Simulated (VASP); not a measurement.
# Sr (Im-3m) in VASP: a series of runs

Runs on Sr. Level: PBEsol. Tasks: single point, relaxation of cell and atoms.

Program: VASP 6.6.1. These are calculated values, not measurements. Logs are shortened: lines on timing, memory, paths and dates and some standing lists are left out, and cuts for length are marked.

### 1 The cell of the first run

The structure is cubic, space group Im-3m (No. 229). The conventional cell has a = 3.649 Å, b = 3.649 Å, c = 3.649 Å, α = 90.00°, β = 90.00°, γ = 90.00°. Sr (site symmetry m-3m) has 14 Sr at 3.16 to 3.65 Å within 4.2 Å.

This isn't the form of Sr at room conditions, which is fcc.

### 2 Single point, PBEsol

INCAR

```
PREC = Accurate
ENCUT = 500
EDIFF = 1E-6
ISMEAR = 0
SIGMA = 0.1
LREAL = False
LASPH = True
NELM = 120
ALGO = Normal
ISIF = 2
LWAVE = False
LCHARG = False
GGA = PS
NBANDS = 11
GGA_COMPAT = False
```

KPOINTS

```
regular mesh
0
Gamma
  8 8 8
```

POSCAR

```
Sr
1.0
   -1.8244817333      1.8244817333      1.8244817333
    1.8244817333     -1.8244817333      1.8244817333
    1.8244817333      1.8244817333     -1.8244817333
Sr
1
Direct
    0.0000000000      0.0000000000      0.0000000000
```

Potentials or basis: VASP PAW PBE potentials, release 64 (Sr_sv).

Run with:

```sh
cat potpaw_PBE.64/Sr_sv/POTCAR > POTCAR
mpirun -np 1 vasp_std > vasp.out
```

OUTCAR:

```text
PREC = Accurate
   ENCUT = 500
   EDIFF = 1E-6
   ISMEAR = 0
   LREAL = False
   LASPH = True
   NELM = 120
   ISIF = 2
   GGA = PS

 ion  position               nearest neighbor table
   1  0.000  0.000  0.000-

  LATTYP: Found a body centered cubic cell.
 ALAT       =     3.6489634666

  Lattice vectors:

 A1 = (  -1.8244817333,   1.8244817333,   1.8244817333)
 A2 = (   1.8244817333,  -1.8244817333,   1.8244817333)
 A3 = (   1.8244817333,   1.8244817333,  -1.8244817333)

Analysis of symmetry for initial positions (statically):
=====================================================================
 Subroutine PRICEL returns:
 Original cell was already a primitive cell.

 Routine SETGRP: Setting up the symmetry group for a
 body centered cubic supercell.

 Subroutine GETGRP returns: Found 48 space group operations
 (whereof 48 operations were pure point group operations)
 out of a pool of 48 trial point group operations.

The static configuration has the point symmetry O_h .

Analysis of symmetry for dynamics (positions and initial velocities):
=====================================================================
 Subroutine PRICEL returns:
 Original cell was already a primitive cell.

 Routine SETGRP: Setting up the symmetry group for a
 body centered cubic supercell.

 Subroutine GETGRP returns: Found 48 space group operations
 (whereof 48 operations were pure point group operations)
 out of a pool of 48 trial point group operations.

The dynamic configuration has the point symmetry O_h .

 Subroutine INISYM returns: Found 48 space group operations
 (whereof 48 operations are pure point group operations),
 and found     1 'primitive' translations

----------------------------------------------------------------------------------------

                                     Primitive cell

  volume of cell :      24.2929

  direct lattice vectors                    reciprocal lattice vectors
    -1.824481733  1.824481733  1.824481733     0.000000000  0.274050428  0.274050428
     1.824481733 -1.824481733  1.824481733     0.274050428  0.000000000  0.274050428
     1.824481733  1.824481733 -1.824481733     0.274050428  0.274050428  0.000000000

  length of vectors
     3.160095060  3.160095060  3.160095060     0.387565832  0.387565832  0.387565832

  position of ions in fractional coordinates (direct lattice)
[... 81 lines left out ...]
   IBRION =     -1    ionic relax: 0-MD 1-quasi-New 2-CG
   NFREE  =      0    steps in history (QN), initial steepest desc. (CG)
   ISIF   =      2    stress and relaxation
   ISYM   =      2    0-nonsym 1-usesym 2-fastsym
   POTIM  = 0.5000    time-step for ionic-motion
   TEBEG  =    0.0;   TEEND  =   0.0 temperature during run
   PSTRESS=    0.0 pullay stress
   NELECT =      10.0000    total number of electrons
   NUPDOWN=      -1.0000    fix difference up-down
   EMIN   =  10.00;   EMAX   =-10.00  energy-range for DOS
   EFERMI =   0.00;   METHOD = LEGACY
   ISMEAR =     0;   SIGMA  =   0.10  broadening in eV -4-tet -1-fermi 0-gaus
   EFERMI_NEDOS =   21; number of points for ismear=-14 and -15
   IALGO  =     38    algorithm
   IMIX   =      4    mixing-type and parameters
     AMIX     =   0.40;   BMIX     =  1.00
     AMIX_MAG =   1.60;   BMIX_MAG =  1.00
  volume/ion in A,a.u.               =      24.29       163.94
  Fermi-wavevector in a.u.,A,eV,Ry     =   1.217817  2.301340 20.178500  1.483078
  Thomas-Fermi vector in A             =   2.353124
   LORBIT       =      0    0 simple, 1 ext, 2 COOP (PROOUT), +10 PAW based schemes
   GGA     = PS    functional components
   LHFCALC =     F    Hartree Fock is set to
   AEXX    =    0.0000 exact exchange contribution
   IVDW    =     0    specifies the selected vdW correction
   LEPSILON=     F    determine dielectric tensor
   LRPA    =     F    only Hartree local field effects (RPA)
 non-spin polarized calculation
 Gauss-broadening in eV      SIGMA  =   0.10
  energy-cutoff  :      500.00
  volume of cell :       24.29
 maximum number of plane-waves:       630
   NGX = 11   NGY = 11   NGZ = 11

 number of electron      10.0000000 magnetization

 Free energy of the ion-electron system (eV)
  ---------------------------------------------------
  ext. energy  EPLUGINS =         0.00000000
  ---------------------------------------------------
  free energy    TOTEN  =        -0.39039245 eV

  energy without entropy =       -0.38657304  energy(sigma->0) =       -0.38848274

 E-fermi :   4.9459     XC(G=0): -10.5043

 val. band max:        4.8803500411   @ k =   0.2500   0.1250   0.1250
 cond. band min:       5.2394887901   @ k =  -0.3750   0.3750   0.2500
 fundamental gap:      0.3591387489
 Fermi energy:         4.9458586065

 k-point     1 :       0.0000    0.0000    0.0000
  band No.  band energies     occupation
      1     -30.4823      2.00000
      2     -11.3504      2.00000
      3     -11.3504      2.00000
      4     -11.3504      2.00000
      5       1.2075      2.00000
      6       8.4682      0.00000
      7       8.4682      0.00000
      8       8.4682      0.00000
      9      11.2086      0.00000
     10      11.2086      0.00000
     11      16.9585      0.00000
[... 309 lines left out ...]
 k-point    24 :      -0.3750    0.3750    0.2500
  band No.  band energies     occupation
      1     -29.9550      2.00000
      2     -13.0749      2.00000
      3     -12.3511      2.00000
      4     -12.1865      2.00000
      5       4.6628      1.99994
      6       5.2395      0.00003
      7       8.7211      0.00000
      8       9.2741      0.00000
      9      12.8378      0.00000
     10      13.0161      0.00000
     11      19.4478      0.00000

 [... further k-points ...]

------------------------ aborting loop because EDIFF is reached ----------------------------------------

  FORCE on cell =-STRESS in cart. coord.  units (eV):
  Direction    XX          YY          ZZ          XY          YZ          ZX
  --------------------------------------------------------------------------------------
  -------------------------------------------------------------------------------------
  Total        4.3475470      4.3475470      4.3475470     -0.0000000     -0.0000000      0.0000000
  in kB      286.7321043    286.7321043    286.7321043     -0.0000000     -0.0000000      0.0000000
  external PRESSURE =     286.7321043 kB  Pullay stress =       0.0000000 kB

 VOLUME and BASIS-vectors are now :
 -----------------------------------------------------------------------------
  energy-cutoff  :      500.00
  volume of cell :       24.29
      direct lattice vectors                 reciprocal lattice vectors
    -1.824481733  1.824481733  1.824481733     0.000000000  0.274050428  0.274050428
     1.824481733 -1.824481733  1.824481733     0.274050428  0.000000000  0.274050428
     1.824481733  1.824481733 -1.824481733     0.274050428  0.274050428  0.000000000

 POSITION                                       TOTAL-FORCE (eV/Angst)
 -----------------------------------------------------------------------------------
      0.00000      0.00000      0.00000         0.000000     -0.000000     -0.000000
 -----------------------------------------------------------------------------------
    total drift:                               -0.000000      0.000000      0.000000

  FREE ENERGIE OF THE ION-ELECTRON SYSTEM (eV)
  ---------------------------------------------------
  free  energy   TOTEN  =        -0.3903924470 eV

  energy  without entropy=       -0.3865730372  energy(sigma->0) =       -0.38848274
```

stdout:

```text
POSCAR found type information on POSCAR Sr
 POSCAR found :  1 types and       1 ions
 scaLAPACK will be used
 -----------------------------------------------------------------------------
|                                                                             |
|                                                                             |
|     You enforced a specific xc type in the INCAR file but a different       |
|     I HOPE YOU KNOW WHAT YOU ARE DOING!                                     |
|                                                                             |
 -----------------------------------------------------------------------------

 LDA part: xc-table for (Slater+PW92), standard interpolation
 POSCAR, INCAR and KPOINTS ok, starting setup
 FFT: planning ... GRIDC
 FFT: planning ... GRID_SOFT
 FFT: planning ... GRID
 WAVECAR not read
 entering main loop
```

Run time: 5.3 s. Hardware: 1 thread of AMD EPYC 7R13 (Zen 3), shared host; peak memory 0.11 GiB.

Results:

```
Free energy            : -0.3904 eV
Pressure               : 28.7 GPa
Band gap on the k mesh : zero (bands 5 and 6 overlap by 3.31 eV)
```

Caveat: the cell stands under pressure; the PAW data sets were made with another functional, which shifts forces and pressure a little.

### 3 Single point, PBEsol

This run uses another cell than the first one, of 50.54 Å³/atom.

INCAR

```
SYSTEM = Sr
PREC     = Accurate       ! precision mode
ENCUT    = 500            ! plane-wave cutoff, eV
EDIFF    = 1E-6           ! SCF threshold, eV
ISMEAR   = 0              ! smearing method
SIGMA    = 0.1            ! smearing width, eV
LREAL    = .False.        ! projectors in reciprocal space
LASPH    = .True.         ! aspherical terms in the spheres
NELM     = 120            ! most SCF steps
ALGO     = Normal         ! electronic algorithm
ISIF     = 2              ! what is computed and relaxed
LWAVE    = .False.        ! write WAVECAR
LCHARG   = .False.        ! write CHGCAR
GGA      = PS             ! functional
NBANDS   = 11             ! bands
GGA_COMPAT= .False.
```

KPOINTS

```
Automatic mesh
0
Gamma
  8 8 8
  0 0 0
```

POSCAR

```
Sr
1.0
   -2.3291776281      2.3291776281      2.3291776281
    2.3291776281     -2.3291776281      2.3291776281
    2.3291776281      2.3291776281     -2.3291776281
Sr
1
Direct
    0.0000000000      0.0000000000      0.0000000000
```

Potentials or basis: VASP PAW PBE potentials, release 64 (Sr_sv).

Run with:

```sh
cat potpaw_PBE.64/Sr_sv/POTCAR > POTCAR
mpirun -np 1 vasp_std > vasp.out
```

Wall time 10 s (1 thread of AMD EPYC 7R13 (Zen 3), shared host); peak memory 0.14 GiB.

It converged, with:

```yaml
Free_energy: -1.8413 eV
Pressure: 0.2 GPa
Band_gap_on_the_k_mesh: zero (bands 5 and 6 overlap by 0.62 eV)
```

Levels at points of the mesh, in eV from the Fermi level:
```
           k point  band 2  band 3  band 4  band 5  band 6  band 7  band 8  band 9
(0.00, 0.00, 0.00)  -18.18  -18.18  -18.18   -3.72    2.52    2.52    2.52    3.97
(0.50, 0.00, 0.00)  -18.45  -18.27  -18.18   -1.01    0.43    1.27    3.81    4.52
(0.50, 0.50, 0.50)  -18.37  -18.37  -18.37   -0.18   -0.18    4.02    4.02    4.02
```

Caveat: the PAW data sets were made with another functional, which shifts forces and pressure a little.

### 4 Relaxation of cell and atoms, PBEsol

INCAR

```
PREC = Accurate
ENCUT = 500
EDIFF = 1E-7
ISMEAR = 0
SIGMA = 0.1
LREAL = False
LASPH = True
NELM = 120
ALGO = Normal
ISIF = 3
LWAVE = False
LCHARG = False
GGA = PS
IBRION = 2
NSW = 80
EDIFFG = -0.05
GGA_COMPAT = False
NELMIN = 4
```

KPOINTS

```
regular mesh
0
Gamma
  8 8 8
```

POSCAR

```
Sr
1.0
   -1.8244817333      1.8244817333      1.8244817333
    1.8244817333     -1.8244817333      1.8244817333
    1.8244817333      1.8244817333     -1.8244817333
Sr
1
Direct
    0.0000000000      0.0000000000      0.0000000000
```

Run with:

```sh
cat potpaw_PBE.64/Sr_sv/POTCAR > POTCAR
mpirun -np 1 vasp_std > vasp.out
```

Wall time 28 s (1 thread of AMD EPYC 7R13 (Zen 3), shared host); peak memory 0.11 GiB.

Results (log left out):

```yaml
Free_energy: -1.8359 eV
Relaxed_volume: 51.39 Å³/atom
Relaxed_cell: a = 4.057 Å, b = 4.057 Å, c = 4.057 Å, α = 109.47°, β = 109.47°, γ = 109.47°
Space_group_after_relaxing_to_0.1_Å: Im-3m (No. 229)
Energy_gained_by_relaxing: 1445.5 meV/atom
Ionic_steps: 5
Pressure_after_relaxing: -0.1 GPa
Band_gap_on_the_k_mesh: zero (bands 5 and 6 overlap by 0.59 eV)
```

Step by step:
```tsv
step	energy change (eV)	largest force (eV/Å)	pressure (GPa)	volume (Å³)
1	0.0000	0.0000	28.65	24.29
2	-1.3800	0.0000	2.88	42.99
3	-1.4377	0.0000	0.89	48.02
4	-1.4005	0.0000	-1.55	59.22
5	-1.4455	0.0000	-0.10	51.39
```

Final structure:
```
CELL_PARAMETERS angstrom
-2.34217 2.34217 2.34217
2.34217 -2.34217 2.34217
2.34217 2.34217 -2.34217
ATOMIC_POSITIONS crystal
Sr 0.00000 0.00000 0.00000
```

Levels at points of the mesh, in eV from the Fermi level:
| k point | band 1 | band 2 | band 3 | band 4 | band 5 | band 6 | band 7 | band 8 | band 9 |
| --- | --- | --- | --- | --- | --- | --- | --- | --- | --- |
| (0.00, 0.00, 0.00) | -36.34 | -18.23 | -18.23 | -18.23 | -3.70 | 2.50 | 2.50 | 2.50 | 3.92 |
| (0.50, 0.00, 0.00) | -36.32 | -18.48 | -18.31 | -18.23 | -1.01 | 0.39 | 1.26 | 3.75 | 4.46 |
| (0.50, 0.50, 0.50) | -36.31 | -18.41 | -18.41 | -18.41 | -0.17 | -0.17 | 3.94 | 3.94 | 3.94 |

Caveat: the volume moved by over 15 % at a fixed basis, so the end points are rough; the PAW data sets were made with another functional, which shifts forces and pressure a little.

### 5 Summary

| task | cell | gap on the mesh (eV) | pressure (GPa) |
| --- | --- | --- | --- |
| single point | a = 3.160 Å, angles 109.5°, 1 atom | none | 28.7 |
| single point | a = 4.034 Å, angles 109.5°, 1 atom | none | 0.2 |
| relaxation of cell and atoms | relaxed from a = 3.160 Å, angles 109.5°, 1 atom | none | -0.1 |

Alike in all rows: level PBEsol; potentials or basis VASP PAW PBE potentials, release 64 (Sr_sv); no spin polarisation; k mesh 8 × 8 × 8; cutoff (eV) 500; smearing gaussian 0.1 eV.

Caveats: the PAW data sets were made with another functional, which shifts forces and pressure a little; the cell stands under pressure (at least some runs); the volume moved by over 15 % at a fixed basis, so the end points are rough (at least some runs).

Absolute energies hang on the potentials; compare differences alone.

The gap in the log of VASP goes by the Fermi energy; the results here count the filled bands.